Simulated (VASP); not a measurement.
**Si: single point with PBE**

The system is Si.

```
Si
1.0
     5.43094    0.00000    0.00000
     0.00000   -5.43094    0.00000
     0.00000    0.00000   -5.43094
Si
8
Direct
  0.50000 0.00000 0.08286
  0.00000 0.50000 0.00000
  0.00000 0.00000 0.50000
  0.50000 0.50000 0.50000
  0.75000 0.75000 0.75000
  0.25000 0.25000 0.75000
  0.25000 0.75000 0.25000
  0.75000 0.25000 0.25000
```

This cell differs from its parent crystal: atom 1 (Si) moved -0.450 Å along Cartesian [0 0 1].

```yaml
Program: VASP 6.6.1
Task: single point
Functional: PBE
Potentials_or_basis: VASP PAW PBE potentials, release 64 (Si)
Cutoff: 520 eV
k_mesh: 6 × 6 × 6
Occupations: gaussian, width 0.05 eV
Spin: no spin polarisation
Dipole_correction: no
Further_INCAR_settings: ALGO = Normal; EDIFF = 1e-07; NBANDS = 26
```

```json
{"Pressure": "3.8 GPa", "Largest force": "5.326 eV/Å", "Band gap on the k mesh": "zero (bands 16 and 17 overlap by 0.01 eV)"}
```

Forces in eV/Å, atoms in the order of the input:
```
Si   0.000  0.000  5.326
Si   0.000  0.000  0.666
Si   0.000  0.000 -0.405
Si   0.000  0.000 -0.405
Si  -0.604 -0.604 -1.048
Si   0.604  0.604 -1.048
Si  -1.730  1.730 -1.543
Si   1.730 -1.730 -1.543
```

Stress tensor (GPa, compression positive):
```
 5.02 -5.09  0.00
-5.09  5.02  0.00
 0.00  0.00  1.31
```

Levels at points of the mesh, in eV from the Fermi level:
```csv
k point,band 12,band 13,band 14,band 15,band 16,band 17,band 18,band 19,band 20,band 21
"(0.00, 0.00, 0.00)",-3.14,-2.93,-0.80,-0.50,-0.30,0.07,0.31,0.34,0.40,0.62
"(0.50, 0.00, 0.00)",-3.67,-2.28,-2.26,-2.01,-1.93,0.67,0.69,2.46,2.47,3.37
"(0.00, 0.00, 0.50)",-3.56,-2.97,-2.53,-2.07,-1.62,0.41,0.83,2.69,3.04,3.43
"(0.50, 0.50, 0.00)",-3.82,-2.42,-1.83,-1.64,-1.05,1.47,1.97,2.04,2.66,3.84
"(0.00, 0.50, 0.50)",-3.91,-1.93,-1.73,-1.48,-1.25,1.72,1.82,2.07,2.13,3.89
"(0.50, 0.50, 0.50)",-1.61,-1.56,-1.50,-1.16,-0.69,0.90,1.06,1.14,1.24,2.40
```

Run time: 77 s on 1 thread of Intel(R) Xeon(R) 6975P-C (Granite Rapids), on a shared host, peak memory 0.31 GiB.

Caveat: the cell differs from its parent crystal (atom 1 (Si) moved -0.450 Å along Cartesian [0 0 1]); the cell stands under pressure; semilocal functionals underestimate gaps, and a narrow one can read as zero; forces of over 1 eV/Å act on the atoms, so gaps and moduli don't describe the material at rest.
